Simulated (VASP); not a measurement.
# Y (Pm-3m) in VASP: a series of runs

The runs below take Y through single point, relaxation of cell and atoms, with PBE.

All numbers are computed with VASP 6.6.1; they aren't measurements. Logs are shortened: lines on timing, memory, paths and dates and some standing lists are left out, and cuts for length are marked.

**1. The cell of the first run**

The structure is cubic, space group Pm-3m (No. 221). Conventional cell: a = 3.293 Å, b = 3.293 Å, c = 3.293 Å, α = 90.00°, β = 90.00°, γ = 90.00°. Within 4.3 Å of Y (site symmetry m-3m) lie 6 Y at 3.29 Å.

This isn't the form of Y at room conditions, which is hcp.

**2. Single point, PBE (35.70 Å³/atom)**

INCAR

```
PREC     = Accurate       # precision mode
ENCUT    = 520            # plane-wave cutoff, eV
EDIFF    = 1E-6           # SCF threshold, eV
ISMEAR   = -1             # smearing method
SIGMA    = 0.08           # smearing width, eV
LREAL    = False          # projectors in reciprocal space
LASPH    = True           # aspherical terms in the spheres
NELM     = 80             # most SCF steps
ALGO     = Normal         # electronic algorithm
ISIF     = 2              # what is computed and relaxed
LWAVE    = False          # write WAVECAR
LCHARG   = False          # write CHGCAR
GGA      = PE             # functional
NBANDS   = 12             # bands
```

KPOINTS

```
regular mesh
0
Gamma
  11 11 11
```

POSCAR

```
Y
1.0
    3.2927881171      0.0000000000      0.0000000000
    0.0000000000      3.2927881171      0.0000000000
    0.0000000000      0.0000000000      3.2927881171
Y
1
Direct
    0.0000000000      0.0000000000      0.0000000000
```

Potentials or basis: VASP PAW PBE potentials, release 64 (Y_sv).

Command:

```sh
$ cat potpaw_PBE.64/Y_sv/POTCAR > POTCAR
$ mpirun -np 1 vasp_std > vasp.out
```

OUTCAR:

```text
PREC = Accurate
   ENCUT = 520
   EDIFF = 1E-6
   ISMEAR = -1
   LREAL = False
   LASPH = True
   NELM = 80
   ISIF = 2
   GGA = PE

 ion  position               nearest neighbor table
   1  0.000  0.000  0.000-

  LATTYP: Found a simple cubic cell.
 ALAT       =     3.2927881171

  Lattice vectors:

 A1 = (   3.2927881171,   0.0000000000,   0.0000000000)
 A2 = (   0.0000000000,   3.2927881171,   0.0000000000)
 A3 = (   0.0000000000,   0.0000000000,   3.2927881171)

Analysis of symmetry for initial positions (statically):
=====================================================================
 Subroutine PRICEL returns:
 Original cell was already a primitive cell.

 Routine SETGRP: Setting up the symmetry group for a
 simple cubic supercell.

 Subroutine GETGRP returns: Found 48 space group operations
 (whereof 48 operations were pure point group operations)
 out of a pool of 48 trial point group operations.

The static configuration has the point symmetry O_h .

Analysis of symmetry for dynamics (positions and initial velocities):
=====================================================================
 Subroutine PRICEL returns:
 Original cell was already a primitive cell.

 Routine SETGRP: Setting up the symmetry group for a
 simple cubic supercell.

 Subroutine GETGRP returns: Found 48 space group operations
 (whereof 48 operations were pure point group operations)
 out of a pool of 48 trial point group operations.

The dynamic configuration has the point symmetry O_h .

 Subroutine INISYM returns: Found 48 space group operations
 (whereof 48 operations are pure point group operations),
 and found     1 'primitive' translations

----------------------------------------------------------------------------------------

                                     Primitive cell

  volume of cell :      35.7019

  direct lattice vectors                    reciprocal lattice vectors
     3.292788117  0.000000000  0.000000000     0.303694002  0.000000000  0.000000000
     0.000000000  3.292788117  0.000000000     0.000000000  0.303694002  0.000000000
     0.000000000  0.000000000  3.292788117     0.000000000  0.000000000  0.303694002

  length of vectors
     3.292788117  3.292788117  3.292788117     0.303694002  0.303694002  0.303694002

  position of ions in fractional coordinates (direct lattice)
     0.000000000  0.000000000  0.000000000
[... 80 lines left out ...]
   IBRION =     -1    ionic relax: 0-MD 1-quasi-New 2-CG
   NFREE  =      0    steps in history (QN), initial steepest desc. (CG)
   ISIF   =      2    stress and relaxation
   ISYM   =      2    0-nonsym 1-usesym 2-fastsym
   POTIM  = 0.5000    time-step for ionic-motion
   TEBEG  =    0.0;   TEEND  =   0.0 temperature during run
   PSTRESS=    0.0 pullay stress
   NELECT =      11.0000    total number of electrons
   NUPDOWN=      -1.0000    fix difference up-down
   EMIN   =  10.00;   EMAX   =-10.00  energy-range for DOS
   EFERMI =   0.00;   METHOD = LEGACY
   ISMEAR =    -1;   SIGMA  =   0.08  broadening in eV -4-tet -1-fermi 0-gaus
   EFERMI_NEDOS =   21; number of points for ismear=-14 and -15
   IALGO  =     38    algorithm
   IMIX   =      4    mixing-type and parameters
     AMIX     =   0.40;   BMIX     =  1.00
     AMIX_MAG =   1.60;   BMIX_MAG =  1.00
  volume/ion in A,a.u.               =      35.70       240.93
  Fermi-wavevector in a.u.,A,eV,Ry     =   1.105712  2.089492 16.634463  1.222599
  Thomas-Fermi vector in A             =   2.242203
   LORBIT       =      0    0 simple, 1 ext, 2 COOP (PROOUT), +10 PAW based schemes
   GGA     = PE    functional components
   LHFCALC =     F    Hartree Fock is set to
   AEXX    =    0.0000 exact exchange contribution
   IVDW    =     0    specifies the selected vdW correction
   LEPSILON=     F    determine dielectric tensor
   LRPA    =     F    only Hartree local field effects (RPA)
 non-spin polarized calculation
  energy-cutoff  :      520.00
  volume of cell :       35.70
 maximum number of plane-waves:       977
   NGX = 13   NGY = 13   NGZ = 13

 number of electron      10.9999999 magnetization

 Free energy of the ion-electron system (eV)
  ---------------------------------------------------
  ext. energy  EPLUGINS =         0.00000000
  ---------------------------------------------------
  free energy    TOTEN  =        -5.66210846 eV

  energy without entropy =       -5.60836629  energy(sigma->0) =       -5.63523738

 E-fermi :   2.5934     XC(G=0):  -9.0581

 val. band max:        2.5846903048   @ k =   0.2727   0.2727   0.0000
 cond. band min:       2.6113420594   @ k =   0.2727   0.0909   0.0909
 fundamental gap:      0.0266517546
 Fermi energy:         2.5934191136

 k-point     1 :       0.0000    0.0000    0.0000
  band No.  band energies     occupation
      1     -40.4629      2.00000
      2     -20.1293      2.00000
      3     -20.1293      2.00000
      4     -20.1293      2.00000
      5      -1.8387      2.00000
      6       2.0196      1.99847
      7       2.0196      1.99847
      8       7.6425      0.00000
      9       7.6425      0.00000
     10       7.6425      0.00000
     11      12.5182      0.00000
     12      12.5182      0.00000
[... 331 lines left out ...]
 k-point    24 :       0.2727    0.0909    0.0909
  band No.  band energies     occupation
      1     -40.4194      2.00000
      2     -20.4954      2.00000
      3     -20.1470      2.00000
      4     -20.1417      2.00000
      5      -0.3209      2.00000
      6       2.6113      0.88845
      7       2.9621      0.01973
      8       5.7624      0.00000
      9       5.8230      0.00000
     10       7.2627      0.00000
     11      10.1921      0.00000
     12      13.8025      0.00000

 [... further k-points ...]

------------------------ aborting loop because EDIFF is reached ----------------------------------------

  FORCE on cell =-STRESS in cart. coord.  units (eV):
  Direction    XX          YY          ZZ          XY          YZ          ZX
  --------------------------------------------------------------------------------------
  -------------------------------------------------------------------------------------
  Total       -0.1506283     -0.1506283     -0.1506283      0.0000000      0.0000000     -0.0000000
  in kB       -6.7596760     -6.7596760     -6.7596760      0.0000000      0.0000000     -0.0000000
  external PRESSURE =      -6.7596760 kB  Pullay stress =       0.0000000 kB

 VOLUME and BASIS-vectors are now :
 -----------------------------------------------------------------------------
  energy-cutoff  :      520.00
  volume of cell :       35.70
      direct lattice vectors                 reciprocal lattice vectors
     3.292788117  0.000000000  0.000000000     0.303694002  0.000000000  0.000000000
     0.000000000  3.292788117  0.000000000     0.000000000  0.303694002  0.000000000
     0.000000000  0.000000000  3.292788117     0.000000000  0.000000000  0.303694002

 POSITION                                       TOTAL-FORCE (eV/Angst)
 -----------------------------------------------------------------------------------
      0.00000      0.00000      0.00000         0.000000      0.000000      0.000000
 -----------------------------------------------------------------------------------
    total drift:                                0.000000      0.000000      0.000000

  FREE ENERGIE OF THE ION-ELECTRON SYSTEM (eV)
  ---------------------------------------------------
  free  energy   TOTEN  =        -5.6621084588 eV

  energy  without entropy=       -5.6083662937  energy(sigma->0) =       -5.63523738
```

OSZICAR:

```text
N       E                     dE             d eps       ncg     rms          rms(c)
DAV:   1     0.259534186085E+02    0.25953E+02   -0.55729E+03  1344   0.821E+02
DAV:   2    -0.433201230650E+01   -0.30285E+02   -0.29416E+02  1592   0.164E+02
DAV:   3    -0.585387371144E+01   -0.15219E+01   -0.14568E+01  1932   0.224E+01
DAV:   4    -0.589422672448E+01   -0.40353E-01   -0.40183E-01  1576   0.357E+00
DAV:   5    -0.589534565406E+01   -0.11189E-02   -0.11184E-02  1824   0.407E-01    0.184E+01
DAV:   6    -0.569593122547E+01    0.19941E+00   -0.22810E-01  1484   0.296E+00    0.111E+01
DAV:   7    -0.566573436046E+01    0.30197E-01   -0.28201E-01  1652   0.326E+00    0.104E+00
DAV:   8    -0.566248855506E+01    0.32458E-02   -0.46285E-02  1536   0.152E+00    0.353E-01
DAV:   9    -0.566220479538E+01    0.28376E-03   -0.10549E-03  1564   0.278E-01    0.121E-01
DAV:  10    -0.566211822978E+01    0.86566E-04   -0.38847E-04  1592   0.158E-01    0.321E-02
DAV:  11    -0.566210877225E+01    0.94575E-05   -0.59743E-05  1528   0.560E-02    0.208E-02
DAV:  12    -0.566210845883E+01    0.31342E-06   -0.28991E-06  1552   0.140E-02
   1 F= -.56621085E+01 E0= -.56352374E+01  d E =-.537422E-01
```

Wall time 23 s (1 thread of Intel Xeon 8259CL, shared host); peak memory 0.16 GiB.

Results:

```yaml
Free_energy: -5.6621 eV
Pressure: -0.7 GPa
Band_gap_on_the_k_mesh: zero (an odd number of electrons rules out a gap without spin polarisation)
```

**3. Single point, PBE (36.57 Å³/atom)**

This run uses another cell than the first one, of 36.57 Å³/atom.

INCAR

```
PREC = Accurate
ENCUT = 520
EDIFF = 1E-6
ISMEAR = -1
SIGMA = 0.08
LREAL = F
LASPH = T
NELM = 100
ALGO = Normal
ISIF = 2
LWAVE = F
LCHARG = F
GGA = PE
NBANDS = 12
```

KPOINTS

```
Automatic mesh
0
Gamma
  11 11 11
```

POSCAR

```
Y
1.0
    3.3193440068      0.0000000000      0.0000000000
    0.0000000000      3.3193440068      0.0000000000
    0.0000000000      0.0000000000      3.3193440068
Y
1
Direct
    0.0000000000      0.0000000000      0.0000000000
```

Potentials or basis: VASP PAW PBE potentials, release 64 (Y_sv).

Command:

```sh
$ cat potpaw_PBE.64/Y_sv/POTCAR > POTCAR
$ mpirun -np 1 vasp_std > vasp.out
```

Wall time 54 s (1 thread of Intel Xeon 8259CL, shared host); peak memory 0.18 GiB.

Results (log left out):

- Free energy: -5.6570 eV
- Pressure: -1.2 GPa
- Band gap on the k mesh: zero (an odd number of electrons rules out a gap without spin polarisation)

Levels at points of the mesh, in eV from the Fermi level:
| k point | band 3 | band 4 | band 5 | band 6 | band 7 | band 8 | band 9 | band 10 |
| --- | --- | --- | --- | --- | --- | --- | --- | --- |
| (0.00, 0.00, 0.00) | -22.79 | -22.79 | -4.39 | -0.55 | -0.55 | 4.92 | 4.92 | 4.92 |

**4. Relaxation of cell and atoms, PBE**

This run uses another cell than the first one, of 33.37 Å³/atom.

INCAR

```
SYSTEM = Y
PREC = Accurate ; ENCUT = 600
EDIFF = 1E-6 ; ISMEAR = -1
SIGMA = 0.08 ; LREAL = .False.
LASPH = .True. ; NELM = 80
ALGO = Normal ; ISIF = 3
LWAVE = .False. ; LCHARG = .False.
GGA = PE ; IBRION = 2
NSW = 100 ; EDIFFG = -0.005
```

KPOINTS

```
Automatic mesh
0
Gamma
  11 11 11
  0 0 0
```

POSCAR

```
Y
1.0
    3.2195088072      0.0000000000      0.0000000000
    0.0000000000      3.2195088072      0.0000000000
    0.0000000000      0.0000000000      3.2195088072
Y
1
Direct
    0.0000000000      0.0000000000      0.0000000000
```

Command:

```sh
$ cat potpaw_PBE.64/Y_sv/POTCAR > POTCAR
$ mpirun -np 1 vasp_std > vasp.out
```

It took 96 s on 1 thread of Intel Xeon 8259CL, shared host; peak memory 0.19 GiB.

Results (log left out):

```yaml
Free_energy: -5.6639 eV
Relaxed_volume: 34.81 Å³/atom
Relaxed_cell: a = 3.265 Å, b = 3.265 Å, c = 3.265 Å, α = 90.00°, β = 90.00°, γ = 90.00°
Space_group_after_relaxing_to_0.1_Å: Pm-3m (No. 221)
Energy_gained_by_relaxing: 5.2 meV/atom
Ionic_steps: 3
Pressure_after_relaxing: 0.0 GPa
Band_gap_on_the_k_mesh: zero (an odd number of electrons rules out a gap without spin polarisation)
```

The path:
| step | energy change (eV) | largest force (eV/Å) | pressure (GPa) | volume (Å³) |
| --- | --- | --- | --- | --- |
| 1 | 0.0000 | 0.0000 | 1.23 | 33.37 |
| 2 | -0.0051 | 0.0000 | 0.14 | 34.62 |
| 3 | -0.0052 | 0.0000 | -0.01 | 34.81 |

Final structure:
```
Y
1.0
     3.26502    0.00000    0.00000
     0.00000    3.26502    0.00000
     0.00000    0.00000    3.26502
Y
1
Direct
  0.00000 0.00000 0.00000
```

Levels at points of the mesh, in eV from the Fermi level:
| k point | band 1 | band 2 | band 3 | band 4 | band 5 | band 6 | band 7 | band 8 | band 9 |
| --- | --- | --- | --- | --- | --- | --- | --- | --- | --- |
| (0.00, 0.00, 0.00) | -43.01 | -22.66 | -22.66 | -22.66 | -4.47 | -0.61 | -0.61 | 5.18 | 5.18 |

**5. Overview**

| task | cell | cutoff (eV) | gap on the mesh (eV) | pressure (GPa) |
| --- | --- | --- | --- | --- |
| single point | a = 3.293 Å, 1 atom | 520 | none | -0.7 |
| single point | a = 3.319 Å, 1 atom | 520 | none | -1.2 |
| relaxation of cell and atoms | relaxed from a = 3.220 Å, 1 atom | 600 | none | 0.0 |

Alike in all rows: level PBE; potentials or basis VASP PAW PBE potentials, release 64 (Y_sv); no spin polarisation; k mesh 11 × 11 × 11; smearing fermi-dirac 0.08 eV.

Total energies depend on the potentials used, so only differences within one code and one set of settings carry meaning.

The gap in the log of VASP goes by the Fermi energy; the results here count the filled bands.